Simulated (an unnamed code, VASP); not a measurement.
**One calculation of GaN, two programs**

```
Ga N
1.0
     0.00000    2.25350    2.25350
     2.25350    0.00000    2.25350
     2.25350    2.25350    0.00000
Ga N
1 1
Direct
  0.00000 0.00000 0.00000
  0.25000 0.25000 0.25000
```

Alike in both runs: task single point; functional r2SCAN; k mesh 8 × 8 × 8; no spin polarisation.

```csv
,VASP,unnamed code
version,VASP 6.6.1,unnamed code
potentials or method,"VASP PAW PBE potentials, release 64 (Ga_d, N_h), cutoff 1460 eV","plane waves, PAW"
occupations,"gaussian, width 0.01 eV",fixed
valence electrons in the cell,18,18
```

|  | VASP | unnamed code | unnamed code less VASP |
| --- | --- | --- | --- |
| gap on the k mesh at the Fermi level (eV) | 2.12 | 2.13 | +0.009 |
| pressure (GPa) | -0.1 | -1.2 | -1.10 |

VASP's potentials were made for PBE, not for r2SCAN.
